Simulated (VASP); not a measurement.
# SiSbSe (P4/mmm) in VASP: a series of runs

SiSbSe is run at these levels: PBE; tasks: single point, relaxation of cell and atoms.

Everything below comes from runs of VASP 6.6.1. Logs are shortened: lines on timing, memory, paths and dates and some standing lists are left out, and cuts for length are marked.

### Step 1. The cell of the first run

The structure is tetragonal, space group P4/mmm (No. 123). The conventional cell has a = 3.533 Å, b = 3.533 Å, c = 5.732 Å, α = 90.00°, β = 90.00°, γ = 90.00°. Within 3.3 Å of Si (site symmetry 4/mmm) lie 4 Se at 2.50 Å and 2 Sb at 2.87 Å. Within 3.9 Å of Sb (site symmetry 4/mmm) lie 2 Si at 2.87 Å and 4 Sb at 3.53 Å and 8 Se at 3.80 Å. Within 3.3 Å of Se (site symmetry 4/mmm) lie 4 Si at 2.50 Å.

The cell was generated, and may not be a known phase.

### Step 2. Single point, PBE

INCAR

```
SYSTEM = SiSbSe
ALGO = Normal ; EDIFF = 1E-6
ENCUT = 500 ; GGA = PE
GGA_COMPAT = .FALSE. ; ISIF = 2
ISMEAR = 0 ; LASPH = .TRUE.
LCHARG = .FALSE. ; LREAL = .FALSE.
LWAVE = .FALSE. ; NBANDS = 14
NELM = 120 ; PREC = Accurate
SIGMA = 0.2
```

KPOINTS

```
k-points
0
G
  6 6 3
  0 0 0
```

POSCAR

```
SiSbSe
1.0
    3.5327039545      0.0000000000      0.0000000000
    0.0000000000      3.5327039545      0.0000000000
    0.0000000000      0.0000000000      5.7323335229
Si Sb Se
1 1 1
Direct
    0.0000000000      0.0000000000      0.0000000000
    0.0000000000      0.0000000000      0.5000000000
    0.5000000000      0.5000000000      0.0000000000
```

Potentials or basis: VASP PAW PBE potentials, release 64 (Si, Sb, Se).

Run with:

```console
$ cat potpaw_PBE.64/Si/POTCAR potpaw_PBE.64/Sb/POTCAR potpaw_PBE.64/Se/POTCAR > POTCAR
$ mpirun -np 1 vasp_std > vasp.out
```

OUTCAR:

```text
SYSTEM = SiSbSe
   EDIFF = 1E-6
   ENCUT = 500
   GGA = PE
   ISIF = 2
   ISMEAR = 0
   LASPH = .TRUE.
   LREAL = .FALSE.
   NELM = 120
   PREC = Accurate

 ion  position               nearest neighbor table
   1  0.000  0.000  0.000-   3 2.50   3 2.50   3 2.50   3 2.50   2 2.87   2 2.87
   2  0.000  0.000  0.500-   1 2.87   1 2.87
   3  0.500  0.500  0.000-   1 2.50   1 2.50   1 2.50   1 2.50

  LATTYP: Found a simple tetragonal cell.
 ALAT       =     3.5327039545
 C/A-ratio  =     1.6226475801

  Lattice vectors:

 A1 = (   3.5327039545,   0.0000000000,   0.0000000000)
 A2 = (   0.0000000000,   3.5327039545,   0.0000000000)
 A3 = (   0.0000000000,   0.0000000000,   5.7323335229)

Analysis of symmetry for initial positions (statically):
=====================================================================
 Subroutine PRICEL returns:
 Original cell was already a primitive cell.

 Routine SETGRP: Setting up the symmetry group for a
 simple tetragonal supercell.

 Subroutine GETGRP returns: Found 16 space group operations
 (whereof 16 operations were pure point group operations)
 out of a pool of 16 trial point group operations.

The static configuration has the point symmetry D_4h.

Analysis of symmetry for dynamics (positions and initial velocities):
=====================================================================
 Subroutine PRICEL returns:
 Original cell was already a primitive cell.

 Routine SETGRP: Setting up the symmetry group for a
 simple tetragonal supercell.

 Subroutine GETGRP returns: Found 16 space group operations
 (whereof 16 operations were pure point group operations)
 out of a pool of 16 trial point group operations.

The dynamic configuration has the point symmetry D_4h.

 Subroutine INISYM returns: Found 16 space group operations
 (whereof 16 operations are pure point group operations),
 and found     1 'primitive' translations

----------------------------------------------------------------------------------------

                                     Primitive cell

  volume of cell :      71.5395

  direct lattice vectors                    reciprocal lattice vectors
     3.532703955  0.000000000  0.000000000     0.283069290  0.000000000  0.000000000
     0.000000000  3.532703955  0.000000000     0.000000000  0.283069290  0.000000000
     0.000000000  0.000000000  5.732333523     0.000000000  0.000000000  0.174449026

  length of vectors
[... 90 lines left out ...]
   NELECT =      15.0000    total number of electrons
   NUPDOWN=      -1.0000    fix difference up-down
   EMIN   =  10.00;   EMAX   =-10.00  energy-range for DOS
   EFERMI =   0.00;   METHOD = LEGACY
   ISMEAR =     0;   SIGMA  =   0.20  broadening in eV -4-tet -1-fermi 0-gaus
   EFERMI_NEDOS =   21; number of points for ismear=-14 and -15
   IALGO  =     38    algorithm
   IMIX   =      4    mixing-type and parameters
     AMIX     =   0.40;   BMIX     =  1.00
     AMIX_MAG =   1.60;   BMIX_MAG =  1.00
  volume/ion in A,a.u.               =      23.85       160.92
  Fermi-wavevector in a.u.,A,eV,Ry     =   0.972575  1.837901 12.869790  0.945903
  Thomas-Fermi vector in A             =   2.102885
   LORBIT       =      0    0 simple, 1 ext, 2 COOP (PROOUT), +10 PAW based schemes
   GGA     = PE    functional components
   LHFCALC =     F    Hartree Fock is set to
   AEXX    =    0.0000 exact exchange contribution
   IVDW    =     0    specifies the selected vdW correction
   LEPSILON=     F    determine dielectric tensor
   LRPA    =     F    only Hartree local field effects (RPA)
 non-spin polarized calculation
 Gauss-broadening in eV      SIGMA  =   0.20
  energy-cutoff  :      500.00
  volume of cell :       71.54
 maximum number of plane-waves:      1829
 NGX is ok and might be reduce to    28
   NGX = 13   NGY = 13   NGZ = 21

 number of electron      14.9999999 magnetization

 Free energy of the ion-electron system (eV)
  ---------------------------------------------------
  ext. energy  EPLUGINS =         0.00000000
  ---------------------------------------------------
  free energy    TOTEN  =       -12.41578269 eV

  energy without entropy =      -12.38738886  energy(sigma->0) =      -12.40158577

 E-fermi :   6.1096     XC(G=0):  -9.7517

 val. band max:        6.0884216931   @ k =   0.3333   0.0000   0.0000
 cond. band min:       6.1101689390   @ k =   0.1667   0.0000   0.0000
 fundamental gap:      0.0217472459
 Fermi energy:         6.1095546156

 k-point     1 :       0.0000    0.0000    0.0000
  band No.  band energies     occupation
      1      -9.2075      2.00000
      2      -3.5784      2.00000
      3       0.1818      2.00000
      4       2.3247      2.00000
      5       2.3247      2.00000
      6       2.4488      2.00000
      7       6.7168      0.00002
      8       8.7253      0.00000
      9       8.7253      0.00000
     10       8.8278      0.00000
     11      12.2077      0.00000
     12      13.0032      0.00000
     13      13.4208      0.00000
     14      13.4239      0.00000
[... 309 lines left out ...]
      1      -6.9246      2.00000
      2      -1.9406      2.00000
      3      -0.8432      2.00000
      4      -0.8432      2.00000
      5      -0.4254      2.00000
      6       4.0343      2.00000
      7       4.0343      2.00000
      8       4.0584      2.00000
      9       6.0818      1.15542
     10      10.2872      0.00000
     11      10.9194      0.00000
     12      10.9194      0.00000
     13      10.9310      0.00000
     14      14.8691      0.00000

------------------------ aborting loop because EDIFF is reached ----------------------------------------

  FORCE on cell =-STRESS in cart. coord.  units (eV):
  Direction    XX          YY          ZZ          XY          YZ          ZX
  --------------------------------------------------------------------------------------
  -------------------------------------------------------------------------------------
  Total        0.0358873      0.0358873      0.0167100      0.0000000      0.0000000      0.0000000
  in kB        0.8037212      0.8037212      0.3742326      0.0000000      0.0000000      0.0000000
  external PRESSURE =       0.6605584 kB  Pullay stress =       0.0000000 kB

 VOLUME and BASIS-vectors are now :
 -----------------------------------------------------------------------------
  energy-cutoff  :      500.00
  volume of cell :       71.54
      direct lattice vectors                 reciprocal lattice vectors
     3.532703955  0.000000000  0.000000000     0.283069290  0.000000000  0.000000000
     0.000000000  3.532703955  0.000000000     0.000000000  0.283069290  0.000000000
     0.000000000  0.000000000  5.732333523     0.000000000  0.000000000  0.174449026

 POSITION                                       TOTAL-FORCE (eV/Angst)
 -----------------------------------------------------------------------------------
      0.00000      0.00000      0.00000         0.000000      0.000000      0.000000
      0.00000      0.00000      2.86617         0.000000      0.000000      0.000000
      1.76635      1.76635      0.00000         0.000000      0.000000      0.000000
 -----------------------------------------------------------------------------------
    total drift:                                0.000000      0.000000     -0.000000

  FREE ENERGIE OF THE ION-ELECTRON SYSTEM (eV)
  ---------------------------------------------------
  free  energy   TOTEN  =       -12.4157826905 eV

  energy  without entropy=      -12.3873888586  energy(sigma->0) =      -12.40158577
```

Wall time 28 s (1 thread of Intel Xeon 8481C, shared host); peak memory 0.18 GiB.

What came out:

| Item | Value |
| --- | --- |
| Free energy | -12.4158 eV |
| Pressure | 0.1 GPa |
| Band gap on the k mesh | zero (an odd number of electrons rules out a gap without spin polarisation) |

Caveat: the k points lie up to 0.37 Å⁻¹ apart, too coarse for converged energies and pressures of a metal; spin-orbit coupling is left out, which moves the levels of the heavy elements; an odd number of electrons without spin polarisation forces a metal; a magnetic or distorted state may lie lower.

### Step 3. Relaxation of cell and atoms, PBE

This run uses another cell than the first one, of 22.60 Å³/atom.

INCAR

```
SYSTEM = SiSbSe
ALGO     = Normal         ! electronic algorithm
EDIFF    = 1E-7           ! SCF threshold, eV
EDIFFG   = -0.08          ! ionic threshold
ENCUT    = 500            ! plane-wave cutoff, eV
GGA      = PE             ! functional
GGA_COMPAT= .False.      
IBRION   = 2              ! ionic algorithm
ISIF     = 3              ! what is computed and relaxed
ISMEAR   = 0              ! smearing method
LASPH    = .True.         ! aspherical terms in the spheres
LCHARG   = .False.        ! write CHGCAR
LREAL    = .False.        ! projectors in reciprocal space
LWAVE    = .False.        ! write WAVECAR
NELM     = 120            ! most SCF steps
NELMIN   = 4            
NSW      = 36             ! ionic steps
PREC     = Accurate       ! precision mode
SIGMA    = 0.2            ! smearing width, eV
```

KPOINTS

```
k-points
0
Gamma
  5 5 5
  0 0 0
```

POSCAR

```
SiSbSe
1.0
    4.0193801900      0.0000000000      0.0000000000
    0.0000000000      4.0193801900      0.0000000000
    0.0000000000      0.0000000000      4.1974107700
Si Sb Se
1 1 1
Direct
    0.5000000000      0.5000000000      0.5000000000
    0.0000000000      0.0000000000      0.0000000000
    0.5000000000      0.5000000000      0.0000000000
```

Potentials or basis: VASP PAW PBE potentials, release 64 (Si, Sb, Se).

Run with:

```console
$ cat potpaw_PBE.64/Si/POTCAR potpaw_PBE.64/Sb/POTCAR potpaw_PBE.64/Se/POTCAR > POTCAR
$ mpirun -np 1 vasp_std > vasp.out
```

Wall time 83 s (1 thread of Intel Xeon 8481C, shared host); peak memory 0.18 GiB.

Results (log left out):

```
Free energy                           : -10.7190 eV
Relaxed volume                        : 28.98 Å³/atom
Relaxed cell                          : a = 4.058 Å, b = 4.058 Å, c = 5.279 Å, α = 90.00°, β = 90.00°, γ = 90.00°
Space group after relaxing (to 0.1 Å) : P4/mmm (No. 123)
Energy gained by relaxing             : 586.2 meV/atom
Ionic steps                           : 7
Pressure after relaxing               : -0.3 GPa
Band gap on the k mesh                : zero (an odd number of electrons rules out a gap without spin polarisation)
```

Stress tensor (GPa, compression positive):
```
-0.28  0.00  0.00
 0.00 -0.28  0.00
 0.00  0.00 -0.44
```

Step by step:
```
step  energy change (eV)  largest force (eV/Å)  pressure (GPa)  volume (Å³)
   1              0.0000                0.0000           20.43        67.81
   2             -1.5616                0.0000           -4.29        98.97
   3             -1.6517                0.0000           -0.41        89.11
   4             -1.6637                0.0000           -1.89        92.14
   5             -1.6646                0.0000           -1.66        91.61
   6             -1.7489                0.0000           -0.84        88.28
   7             -1.7587                0.0000           -0.33        86.93
```

Final structure:
```yaml
crystal:
  lattice:
    - [4.05809, 0.00000, 0.00000]
    - [0.00000, 4.05809, 0.00000]
    - [0.00000, 0.00000, 5.27873]
  atoms:
    - { symbol: Si, position: [0.50000, 0.50000, 0.50000] }
    - { symbol: Sb, position: [0.00000, 0.00000, 0.00000] }
    - { symbol: Se, position: [0.50000, 0.50000, 0.00000] }
```

Levels at points of the mesh, in eV from the Fermi level:
| k point | band 3 | band 4 | band 5 | band 6 | band 7 | band 8 | band 9 | band 10 | band 11 |
| --- | --- | --- | --- | --- | --- | --- | --- | --- | --- |
| (0.00, 0.00, 0.00) | -6.62 | -5.84 | -4.40 | -4.40 | 0.53 | 1.87 | 1.87 | 2.69 | 3.76 |

Caveat: the volume moved by over 15 % at a fixed basis, so the end points are rough; spin-orbit coupling is left out, which moves the levels of the heavy elements; an odd number of electrons without spin polarisation forces a metal; a magnetic or distorted state may lie lower.

### Step 4. Single point, PBE

INCAR

```
PREC = Accurate
ENCUT = 500
EDIFF = 1E-6
ISMEAR = 0
SIGMA = 0.2
LREAL = F
LASPH = T
NELM = 120
ALGO = Normal
ISIF = 2
LWAVE = F
LCHARG = F
GGA = PE
NBANDS = 24
GGA_COMPAT = F
```

KPOINTS

```
regular mesh
0
Gamma
  4 4 2
```

POSCAR

```
SiSbSe
1.0
    5.4834052147      0.0000000000      0.0000000000
    0.0000000000      5.4834052147      0.0000000000
    0.0000000000      0.0000000000      5.2336631030
Si Sb Se
2 2 2
Direct
    0.5000000000      0.5000000000      0.5000000000
    0.5000000000      0.5000000000      0.0000000000
    0.0000000000      0.5000000000      0.0000000000
    0.5000000000      0.0000000000      0.0000000000
    0.0000000000      0.0000000000      0.2543112233
    0.0000000000      0.0000000000      0.7456887767
```

Run with:

```console
$ cat potpaw_PBE.64/Si/POTCAR potpaw_PBE.64/Sb/POTCAR potpaw_PBE.64/Se/POTCAR > POTCAR
$ mpirun -np 1 vasp_std > vasp.out
```

Wall time 48 s (1 thread of Intel Xeon (Emerald Rapids), shared host); peak memory 0.26 GiB.

Results (log left out):

```
Free energy            : -22.9554 eV
Pressure               : 0.5 GPa
Largest force          : 0.009 eV/Å
Band gap on the k mesh : zero (bands 15 and 16 overlap by 0.57 eV)
```

Forces on the atoms (eV/Å):
```
Si   0.000  0.000  0.000
Si   0.000  0.000  0.000
Sb   0.000  0.000  0.000
Sb   0.000  0.000  0.000
Se   0.000  0.000 -0.009
Se   0.000  0.000  0.009
```

Stress tensor (GPa, compression positive):
```
0.56 0.00 0.00
0.00 0.56 0.00
0.00 0.00 0.43
```

Levels at points of the mesh, in eV from the Fermi level:
| k point | band 11 | band 12 | band 13 | band 14 | band 15 | band 16 | band 17 | band 18 | band 19 | band 20 |
| --- | --- | --- | --- | --- | --- | --- | --- | --- | --- | --- |
| (0.00, 0.00, 0.00) | -3.23 | -3.23 | -1.06 | -1.06 | -0.22 | 0.62 | 0.62 | 0.92 | 2.84 | 2.84 |
| (0.50, 0.00, 0.00) | -2.25 | -1.75 | -0.98 | -0.94 | -0.75 | 0.64 | 0.92 | 1.64 | 2.05 | 2.56 |
| (0.50, 0.50, 0.00) | -2.31 | -2.31 | -0.45 | -0.45 | -0.20 | -0.15 | 0.54 | 1.50 | 1.95 | 1.95 |
| (0.00, 0.00, 0.50) | -2.81 | -2.81 | -1.78 | -1.06 | -0.87 | 0.00 | 0.15 | 0.15 | 1.92 | 1.98 |
| (0.50, 0.00, 0.50) | -2.47 | -1.52 | -1.39 | -1.31 | -0.55 | -0.15 | 0.51 | 1.19 | 2.19 | 2.27 |
| (0.50, 0.50, 0.50) | -1.21 | -1.21 | -0.06 | 0.20 | 0.20 | 0.26 | 0.63 | 0.63 | 1.33 | 1.33 |

Caveat: the k points lie up to 0.60 Å⁻¹ apart, too coarse for converged energies and pressures of a metal; spin-orbit coupling is left out, which moves the levels of the heavy elements.

### Step 5. Relaxation of cell and atoms, PBE

This run uses another cell than the first one, of 29.01 Å³/atom.

INCAR

```
ALGO = Normal
EDIFF = 1E-7
EDIFFG = -0.08
ENCUT = 500
GGA = PE
GGA_COMPAT = F
IBRION = 2
ISIF = 3
ISMEAR = 0
LASPH = T
LCHARG = F
LREAL = F
LWAVE = F
NELM = 120
NELMIN = 4
NSW = 36
PREC = Accurate
SIGMA = 0.2
```

KPOINTS

```
k-points
0
Gamma
  6 6 3
```

POSCAR

```
SiSbSe
1.0
    3.5419259700      0.0000000000      0.0000000000
    0.0000000000      3.5419259700      0.0000000000
    0.0000000000      0.0000000000      6.9367575100
Si Sb Se
1 1 1
Direct
    0.0000000000      0.0000000000      0.0000000000
    0.0000000000      0.0000000000      0.5000000000
    0.5000000000      0.5000000000      0.0000000000
```

Run with:

```console
$ cat potpaw_PBE.64/Si/POTCAR potpaw_PBE.64/Sb/POTCAR potpaw_PBE.64/Se/POTCAR > POTCAR
$ mpirun -np 1 vasp_std > vasp.out
```

It took 91 s on 1 thread of Intel Xeon 8481C, shared host; peak memory 0.22 GiB.

It converged, with:

```yaml
Free_energy: -12.4156 eV
Relaxed_volume: 23.90 Å³/atom
Relaxed_cell: a = 3.529 Å, b = 3.529 Å, c = 5.757 Å, α = 90.00°, β = 90.00°, γ = 90.00°
Space_group_after_relaxing_to_0.1_Å: P4/mmm (No. 123)
Energy_gained_by_relaxing: 182.7 meV/atom
Ionic_steps: 8
Pressure_after_relaxing: 0.0 GPa
Band_gap_on_the_k_mesh: zero (an odd number of electrons rules out a gap without spin polarisation)
```

Stress tensor (GPa, compression positive):
```
 0.23  0.00  0.00
 0.00  0.23  0.00
 0.00  0.00 -0.49
```

The path:
```csv
step,energy change (eV),largest force (eV/Å),pressure (GPa),volume (Å³)
1,0.0000,0.0000,-4.36,87.02
2,-0.2756,0.0000,-1.01,77.41
3,-0.3420,0.0000,1.90,72.54
4,-0.5101,0.0000,1.78,70.21
5,-0.5305,0.0000,2.33,69.09
6,-0.5308,0.0000,2.27,69.19
7,-0.5480,0.0000,-0.14,71.85
8,-0.5480,0.0000,-0.01,71.69
```

Final structure:
```
CELL_PARAMETERS angstrom
3.52871 0.00000 0.00000
0.00000 3.52871 0.00000
0.00000 0.00000 5.75746
ATOMIC_POSITIONS crystal
Si 0.00000 0.00000 0.00000
Sb 0.00000 0.00000 0.50000
Se 0.50000 0.50000 0.00000
```

Levels at points of the mesh, in eV from the Fermi level:
```csv
k point,band 3,band 4,band 5,band 6,band 7,band 8,band 9,band 10,band 11
"(0.00, 0.00, 0.00)",-5.92,-3.79,-3.79,-3.65,0.61,2.62,2.62,2.71,6.00
"(0.50, 0.00, 0.00)",-7.47,-3.62,-3.04,-3.00,-2.17,0.73,1.56,1.70,4.02
"(0.50, 0.50, 0.00)",-7.04,-7.04,-5.04,-2.51,-1.87,-1.56,-1.56,3.10,3.10
```

Caveat: the volume moved by over 15 % at a fixed basis, so the end points are rough; spin-orbit coupling is left out, which moves the levels of the heavy elements; an odd number of electrons without spin polarisation forces a metal; a magnetic or distorted state may lie lower.

### Step 6. The runs side by side

```tsv
task	cell	k mesh	gap on the mesh (eV)	pressure (GPa)	relaxed volume (Å³/atom)
single point	a = 3.533, b = 3.533, c = 5.732 Å, 3 atoms, atomic positions A	6 × 6 × 3	none	0.1	-
relaxation of cell and atoms	relaxed from a = 4.019, b = 4.019, c = 4.197 Å, 3 atoms, atomic positions B	5 × 5 × 5	none	-0.3	28.98
single point	a = 5.483, b = 5.483, c = 5.234 Å, 6 atoms, atomic positions C	4 × 4 × 2	none	0.5	-
relaxation of cell and atoms	relaxed from a = 3.542, b = 3.542, c = 6.937 Å, 3 atoms, atomic positions A	6 × 6 × 3	none	0.0	23.90
```

Alike in all rows: level PBE; potentials or basis VASP PAW PBE potentials, release 64 (Si, Sb, Se); no spin polarisation; cutoff (eV) 500; smearing gaussian 0.2 eV.

Caveats: some runs use coarse meshes; spin-orbit coupling is left out, which moves the levels of the heavy elements; an odd number of electrons without spin polarisation forces a metal (at least some runs); a magnetic or distorted state may lie lower (at least some runs); the volume moved by over 15 % at a fixed basis, so the end points are rough (at least some runs).

Absolute energies hang on the potentials; compare differences alone.

The gap in the log of VASP goes by the Fermi energy; the results here count the filled bands.